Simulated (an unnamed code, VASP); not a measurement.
## SnO2: VASP beside the unnamed code

The input INCAR:

```
PREC = Accurate
ENCUT = 600
EDIFF = 1E-6
ISMEAR = 0
SIGMA = 0.05
LREAL = False
LASPH = True
NELM = 120
ALGO = Normal
ISIF = 2
LWAVE = False
LCHARG = False
NBANDS = 35
GGA_COMPAT = False
```

Contents of KPOINTS:

```
regular mesh
0
Gamma
  6 6 8
```

The input POSCAR:

```
SnO2
1.0
    4.7924604755      0.0000000000      0.0000000000
    0.0000000000      4.7929689394      0.0000000000
    0.0000000000      0.0000000000      3.2376852524
Sn O
2 4
Direct
    0.5000000000      0.5000000000      0.5000000000
    0.0000000000      0.0000000000      0.0000000000
    0.3059920358      0.2715746941      0.0000000000
    0.8059920358      0.2284253059      0.5000000000
    0.1940079642      0.7715746941      0.5000000000
    0.6940079642      0.7284253059      0.0000000000
```

Input for the unnamed code:

```yaml
crystal:
  lattice:
    - [4.7924604755, 0.0, 0.0]
    - [0.0, 4.7929689394, 0.0]
    - [0.0, 0.0, 3.2376852524]
  atoms:
    - { symbol: Sn, position: [0.5, 0.5, 0.5] }
    - { symbol: Sn, position: [0.0, 0.0, 0.0] }
    - { symbol: O, position: [0.3059920358, 0.2715746941, 0.0] }
    - { symbol: O, position: [0.8059920358, 0.2284253059, 0.5] }
    - { symbol: O, position: [0.1940079642, 0.7715746941, 0.5] }
    - { symbol: O, position: [0.6940079642, 0.7284253059, 0.0] }
kpoints:
  mp_grid: { grid: [6, 6, 8] }
hamiltonian:
  xc: lda
  pseudopotentials: { kind: paw, paw: { folder: soft_1 } }
scf:
  occupations: { method: gaussian, width: 0.05 }
  mixing: { algorithm: broyden, beta: 0.2, ndim: 16 }
  algorithm: direct_min
output:
  forces: true
  eigenvalues: true
  stress: true
```

Alike in both runs: task single point; functional LDA; k mesh 6 × 6 × 8; occupations gaussian, width 0.05 eV; no spin polarisation.

```csv
,VASP,unnamed code
version,VASP 6.6.1,unnamed code
potentials or method,"VASP PAW LDA potentials, release 64 (Sn_d, O)","scalar-relativistic, plane waves, PAW"
plane-wave cutoff (eV),600,520
valence electrons in the cell,52,52
```

```csv
,VASP,unnamed code,unnamed code less VASP
gap on the k mesh at the Fermi level (eV),0.66,0.64,-0.019
pressure (GPa),-7.7,-8.6,-0.93
"traceless stress, the component that is largest in VASP (GPa)",4.51,4.32,-0.191
rms of the force components (eV/Å),1.080,1.055,-0.0256
```

LDA's correlation is that of Perdew and Zunger in VASP and of Perdew and Wang (1992) in the unnamed code. Atom by atom the forces differ by 0.026 eV/Å (rms over components).

How long it took:

|  | VASP | unnamed code |
| --- | --- | --- |
| wall time | not given | 47 s |
| run on | 1 core | 2 threads |
| processor | Intel Xeon 8259CL | Arm Neoverse N1 |
| launch command | `mpirun -np 1 vasp_std > vasp.out` | `dft run input.yaml --threads 2 --pin off --max-ram 4096MiB --backend cpu --events-out ev --progress --plain --runs-dir out` |

Each run was timed once on a host shared with other jobs, which can slow it. A time includes anything else that the run computed. The unnamed code was a development build.
